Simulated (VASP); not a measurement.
# ZnSe (F-43m) in VASP: further runs

ZnSe is run at these levels: HSE06; tasks: single point.

Program: VASP 6.6.1. These are calculated values, not measurements. Logs are shortened: lines on timing, memory, paths and dates and some standing lists are left out, and cuts for length are marked.

## 1. The cell of the first run

Symmetry: F-43m, No. 216, cubic system. Conventional cell: a = 5.382 Å, b = 5.382 Å, c = 5.382 Å, α = 90.00°, β = 90.00°, γ = 90.00°. Zn (site symmetry -43m) has 4 Se at 2.33 Å within 3.1 Å. Within 3.1 Å of Se (site symmetry -43m) lie 4 Zn at 2.33 Å.

## 2. Single point, HSE06 (strain -5.0%)

POSCAR reads:

```
ZnSe
1.0
    0.0000000000      2.6907996506      2.6907996506
    2.6907996506      0.0000000000      2.6907996506
    2.6907996506      2.6907996506      0.0000000000
Zn Se
1 1
Direct
    0.0000000000      0.0000000000      0.0000000000
    0.2500000000      0.2500000000      0.2500000000
```

INCAR.step1 reads:

```
ALGO = Normal
EDIFF = 1E-5
ENCUT = 520
GGA = PE
ISIF = 2
ISMEAR = 0
LASPH = True
LCHARG = False
LREAL = False
LWAVE = True
NBANDS = 16
NELM = 100
PREC = Accurate
SIGMA = 0.01
```

INCAR.step2 reads:

```
ALGO = Normal
EDIFF = 1E-7
ENCUT = 520
GGA = PE
HFSCREEN = 0.2079
ISIF = 2
ISMEAR = 0
ISTART = 1
LASPH = True
LCHARG = False
LHFCALC = True
LREAL = False
LWAVE = False
NBANDS = 16
NELM = 100
PREC = Accurate
PRECFOCK = Normal
SIGMA = 0.01
```

KPOINTS reads:

```
k-points
0
Gamma
  6 6 6
```

Potentials or basis: VASP PAW PBE potentials, release 64 (Zn, Se).

On the command line:

```
cat potpaw_PBE.64/Zn/POTCAR potpaw_PBE.64/Se/POTCAR > POTCAR
cp INCAR.step1 INCAR
mpirun -np 1 vasp_std > vasp.out
cp INCAR.step2 INCAR
mpirun -np 1 vasp_std > vasp.out
```

OUTCAR:

```text
EDIFF = 1E-7
   ENCUT = 520
   GGA = PE
   HFSCREEN = 0.2079
   ISIF = 2
   ISMEAR = 0
   ISTART = 1
   LASPH = True
   LHFCALC = True
   LREAL = False
   NELM = 100
   PREC = Accurate
   PRECFOCK = Normal

 ion  position               nearest neighbor table
   1  0.000  0.000  0.000-   2 2.33   2 2.33   2 2.33   2 2.33
   2  0.250  0.250  0.250-   1 2.33   1 2.33   1 2.33   1 2.33

  LATTYP: Found a face centered cubic cell.
 ALAT       =     5.3815993012

  Lattice vectors:

 A1 = (   0.0000000000,   2.6907996506,   2.6907996506)
 A2 = (   2.6907996506,   0.0000000000,   2.6907996506)
 A3 = (   2.6907996506,   2.6907996506,   0.0000000000)

Analysis of symmetry for initial positions (statically):
=====================================================================
 Subroutine PRICEL returns:
 Original cell was already a primitive cell.

 Routine SETGRP: Setting up the symmetry group for a
 face centered cubic supercell.

 Subroutine GETGRP returns: Found 24 space group operations
 (whereof 24 operations were pure point group operations)
 out of a pool of 48 trial point group operations.

The static configuration has the point symmetry T_d .

Analysis of symmetry for dynamics (positions and initial velocities):
=====================================================================
 Subroutine PRICEL returns:
 Original cell was already a primitive cell.

 Routine SETGRP: Setting up the symmetry group for a
 face centered cubic supercell.

 Subroutine GETGRP returns: Found 24 space group operations
 (whereof 24 operations were pure point group operations)
 out of a pool of 48 trial point group operations.

The dynamic configuration has the point symmetry T_d .

 Subroutine INISYM returns: Found 24 space group operations
 (whereof 24 operations are pure point group operations),
 and found     1 'primitive' translations

----------------------------------------------------------------------------------------

                                     Primitive cell

  volume of cell :      38.9649

  direct lattice vectors                    reciprocal lattice vectors
     0.000000000  2.690799651  2.690799651    -0.185818368  0.185818368  0.185818368
     2.690799651  0.000000000  2.690799651     0.185818368 -0.185818368  0.185818368
     2.690799651  2.690799651  0.000000000     0.185818368  0.185818368 -0.185818368

  length of vectors
     3.805365360  3.805365360  3.805365360     0.321846855  0.321846855  0.321846855

  position of ions in fractional coordinates (direct lattice)
     0.000000000  0.000000000  0.000000000
     0.250000000  0.250000000  0.250000000

  ion indices of the primitive-cell ions
   primitive index   ion index
                 1           1
                 2           2

----------------------------------------------------------------------------------------

 KPOINTS: k-points

Automatic generation of k-mesh.
 Grid dimensions read from file:
 generate k-points for:    6    6    6

 Generating k-lattice:

  Cartesian coordinates                     Fractional coordinates (reciprocal lattice)
    -0.030969728  0.030969728  0.030969728     0.166666667  0.000000000  0.000000000
     0.030969728 -0.030969728  0.030969728     0.000000000  0.166666667  0.000000000
     0.030969728  0.030969728 -0.030969728     0.000000000  0.000000000  0.166666667

  Length of vectors
     0.053641142  0.053641142  0.053641142

  Shift w.r.t. Gamma in fractional coordinates (k-lattice)
     0.000000000  0.000000000  0.000000000

 Subroutine IBZKPT returns following result:
 ===========================================

 Found     16 irreducible k-points:

 Following reciprocal coordinates:
            Coordinates               Weight
  0.000000  0.000000  0.000000      1.000000
  0.166667  0.000000  0.000000      8.000000
  0.333333  0.000000  0.000000      8.000000
  0.500000  0.000000  0.000000      4.000000
  0.166667  0.166667  0.000000      6.000000
  0.333333  0.166667  0.000000     24.000000
[... 8 lines left out ...]
 -0.333333  0.333333  0.166667     24.000000
 -0.333333  0.500000  0.166667     12.000000
   k-points           NKPTS =     16   k-points in BZ     NKDIM =    216   number of bands    NBANDS=     16
   number of dos      NEDOS =    301   number of ions     NIONS =      2
   total plane-waves  NPLWV =  21952
   dimension x,y,z NGX =    28 NGY =   28 NGZ =   28
   dimension x,y,z NGXF=    56 NGYF=   56 NGZF=   56
   ions per type =               1   1
   NGX,Y,Z   is equivalent  to a cutoff of  12.23, 12.23, 12.23 a.u.
   NGXF,Y,Z  is equivalent  to a cutoff of  24.46, 24.46, 24.46 a.u.
 SYSTEM =  unknown system
   PREC   = accura    normal or accurate (medium, high low for compatibility)
   ISTART =      1    job   : 0-new  1-cont  2-samecut
   ICHARG =      0    charge: 1-file 2-atom 10-const
   ISPIN  =      1    spin polarized calculation?
   LNONCOLLINEAR =      F non collinear calculations
   LSORBIT =      F    spin-orbit coupling
   LASPH  =      T    aspherical Exc in radial PAW
   ENCUT  =  520.0 eV  38.22 Ry    6.18 a.u.   7.08  7.08  7.08*2*pi/ulx,y,z
   NELM   =    100;   NELMIN=  2; NELMDL=  0     # of ELM steps
   EDIFF  = 0.1E-06   stopping-criterion for ELM
   LREAL  =      F    real-space projection
   EDIFFG = 0.1E-05   stopping-criterion for IOM
   NSW    =      0    number of steps for IOM
   IBRION =     -1    ionic relax: 0-MD 1-quasi-New 2-CG
   NFREE  =      0    steps in history (QN), initial steepest desc. (CG)
   ISIF   =      2    stress and relaxation
   ISYM   =      3    0-nonsym 1-usesym 2-fastsym
   POTIM  = 0.5000    time-step for ionic-motion
   TEBEG  =    0.0;   TEEND  =   0.0 temperature during run
   PSTRESS=    0.0 pullay stress
   NELECT =      18.0000    total number of electrons
   NUPDOWN=      -1.0000    fix difference up-down
   EMIN   =  10.00;   EMAX   =-10.00  energy-range for DOS
   EFERMI =   0.00;   METHOD = LEGACY
   ISMEAR =     0;   SIGMA  =   0.01  broadening in eV -4-tet -1-fermi 0-gaus
   EFERMI_NEDOS =   21; number of points for ismear=-14 and -15
   IALGO  =     38    algorithm
   IMIX   =      1    mixing-type and parameters
     AMIX     =   0.40;   BMIX     =  1.00
     AMIX_MAG =   1.60;   BMIX_MAG =  1.00
  volume/ion in A,a.u.               =      19.48       131.47
  Fermi-wavevector in a.u.,A,eV,Ry     =   1.265535  2.391515 21.790817  1.601580
  Thomas-Fermi vector in A             =   2.398783
   LORBIT       =      0    0 simple, 1 ext, 2 COOP (PROOUT), +10 PAW based schemes
   GGA     = PE    functional components
   LHFCALC =     T    Hartree Fock is set to
   PRECFOCK=normal    Normal, Fast or Accurate (Low or Medium for compatibility)
   ENCUT4O =  -1.0   cutoff for four orbital integrals eV
   NKREDX  =     1    reduce k-point grid by
   NKREDY  =     1    reduce k-point grid by
   NKREDZ  =     1    reduce k-point grid by
   AEXX    =    0.2500 exact exchange contribution
   HFSCREEN=    0.2079 screening length (either q_TF or 0.3 A-1)
   HFSCREENC=   0.2079 screening length for correlation (either q_TF or 0.3 A-1)
   ENCUTFOCK=  -1.0 apply spherical cutoff to Coloumb kernel
   IVDW    =     0    specifies the selected vdW correction
   LEPSILON=     F    determine dielectric tensor
   LRPA    =     F    only Hartree local field effects (RPA)
 non-spin polarized calculation
 Gauss-broadening in eV      SIGMA  =   0.01
  energy-cutoff  :      520.00
  volume of cell :       38.96
 maximum number of plane-waves:      1067
  NGX = 24; NGY = 24; NGZ = 24

 number of electron      18.0000009 magnetization

 Free energy of the ion-electron system (eV)
  ---------------------------------------------------
  ext. energy  EPLUGINS =         0.00000000
  ---------------------------------------------------
  free energy    TOTEN  =        -7.11644168 eV

  energy without entropy =       -7.11644168  energy(sigma->0) =       -7.11644168

 E-fermi :   2.4757     XC(G=0):  -8.3073

 val. band max:        2.4035941930   @ k =   0.0000   0.0000   0.0000
 cond. band min:       5.5409076576   @ k =   0.0000   0.0000   0.0000
 fundamental gap:      3.1373134646
 Fermi energy:         2.4757142748

 k-point     1 :       0.0000    0.0000    0.0000
  band No.  band energies     occupation
      1     -13.1692      2.00000
      2      -6.3985      2.00000
      3      -6.3985      2.00000
      4      -6.3985      2.00000
      5      -5.9209      2.00000
      6      -5.9209      2.00000
[... 8 lines left out ...]
     15      15.4752      0.00000
     16      15.4752      0.00000

 k-point     2 :       0.1667    0.0000    0.0000
  band No.  band energies     occupation
      1     -12.9164      2.00000
      2      -6.3684      2.00000
      3      -6.3634      2.00000
      4      -6.3634      2.00000
      5      -5.9240      2.00000
      6      -5.9240      2.00000
[... 8 lines left out ...]
     15      14.2244      0.00000
     16      15.1837      0.00000

 k-point     3 :       0.3333    0.0000    0.0000
  band No.  band energies     occupation
      1     -12.3360      2.00000
      2      -6.3050      2.00000
      3      -6.3050      2.00000
      4      -6.1399      2.00000
      5      -5.9141      2.00000
      6      -5.9141      2.00000
[... 8 lines left out ...]
     15      15.0663      0.00000
     16      15.0663      0.00000

 k-point     4 :       0.5000    0.0000    0.0000
  band No.  band energies     occupation
      1     -11.9950      2.00000
      2      -6.2843      2.00000
      3      -6.2843      2.00000
      4      -5.8984      2.00000
      5      -5.8983      2.00000
      6      -5.6623      2.00000
[... 8 lines left out ...]
     15      17.6165      0.00000
     16      17.6165      0.00000
[... 172 lines left out ...]
 k-point    14 :       0.5000    0.3333    0.1667
  band No.  band energies     occupation
      1     -11.9299      2.00000
      2      -6.2637      2.00000
      3      -6.2192      2.00000
      4      -6.0773      2.00000
      5      -5.9005      2.00000
      6      -5.7919      2.00000
[... 8 lines left out ...]
     15      17.6424      0.00000
     16      19.2602      0.00000

 k-point    15 :      -0.3333    0.3333    0.1667
  band No.  band energies     occupation
      1     -11.6972      2.00000
      2      -6.2481      2.00000
      3      -6.1802      2.00000
      4      -5.9768      2.00000
      5      -5.9269      2.00000
      6      -5.5060      2.00000
[... 8 lines left out ...]
     15      17.6988      0.00000
     16      18.9130      0.00000

 k-point    16 :      -0.3333    0.5000    0.1667
  band No.  band energies     occupation
      1     -11.5906      2.00000
      2      -6.2591      2.00000
      3      -6.1240      2.00000
      4      -6.0213      2.00000
      5      -5.9027      2.00000
      6      -5.4627      2.00000
[... 8 lines left out ...]
     15      18.5791      0.00000
     16      18.9414      0.00000

------------------------ aborting loop because EDIFF is reached ----------------------------------------

  FORCE on cell =-STRESS in cart. coord.  units (eV):
  Direction    XX          YY          ZZ          XY          YZ          ZX
  --------------------------------------------------------------------------------------
  -------------------------------------------------------------------------------------
  Total        3.8447943      3.8447943      3.8447943      0.0000000      0.0000000      0.0000000
  in kB      158.0918969    158.0918969    158.0918969      0.0000000      0.0000000      0.0000000
  external PRESSURE =     158.0918969 kB  Pullay stress =       0.0000000 kB

 VOLUME and BASIS-vectors are now :
 -----------------------------------------------------------------------------
  energy-cutoff  :      520.00
  volume of cell :       38.96
      direct lattice vectors                 reciprocal lattice vectors
     0.000000000  2.690799651  2.690799651    -0.185818368  0.185818368  0.185818368
     2.690799651  0.000000000  2.690799651     0.185818368 -0.185818368  0.185818368
     2.690799651  2.690799651  0.000000000     0.185818368  0.185818368 -0.185818368

 POSITION                                       TOTAL-FORCE (eV/Angst)
 -----------------------------------------------------------------------------------
      0.00000      0.00000      0.00000         0.000000     -0.000000     -0.000000
      1.34540      1.34540      1.34540        -0.000000      0.000000      0.000000
 -----------------------------------------------------------------------------------
    total drift:                               -0.000058     -0.000041     -0.000037

  FREE ENERGIE OF THE ION-ELECTRON SYSTEM (eV)
  ---------------------------------------------------
  free  energy   TOTEN  =        -7.1164416830 eV

  energy  without entropy=       -7.1164416830  energy(sigma->0) =       -7.11644168
```

Run time: 45 min. Hardware: 1 thread of Intel Xeon Platinum 8488C (Sapphire Rapids), shared host; peak memory 0.29 GiB.

Results:

```yaml
Free_energy: -7.1164 eV
Pressure: 15.8 GPa
Band_gap_on_the_k_mesh: 3.14 eV
```

Caveat: the cell differs from its parent crystal (strain -5.0%); the cell stands under pressure; the PAW data sets were made with another functional, which shifts forces and pressure a little. A k mesh can miss the band edges.

[end of part 1 of 2]
